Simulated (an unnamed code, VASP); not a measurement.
**MoS2 in VASP and in the unnamed code**

```xyz
3
Lattice="3.1841 0.0000 0.0000 -1.5921 2.7575 0.0000 0.0000 0.0000 17.3346" Properties=species:S:1:pos:R:3 pbc="T T T"
Mo   -0.0100    0.0000    0.0000
S     0.0000    1.8384    1.5513
S     0.0000    1.8384   15.7833
```

Alike in both runs: task single point; functional LDA; k mesh 12 × 12 × 2; occupations gaussian, width 0.15 eV; no spin polarisation.

|  | VASP | unnamed code |
| --- | --- | --- |
| version | VASP 6.6.1 | unnamed code |
| potentials or method | VASP PAW LDA potentials, release 64 (Mo_sv, S), cutoff 520 eV | plane waves, PAW |
| valence electrons in the cell | 26 | 26 |

```tsv
	VASP	unnamed code	unnamed code less VASP
rms of the force components (eV/Å)	0.194	0.202	+0.0074
```

LDA's correlation is that of Perdew and Zunger in VASP and of Perdew and Wang (1992) in the unnamed code. Atom by atom the forces differ by 0.008 eV/Å (rms over components).
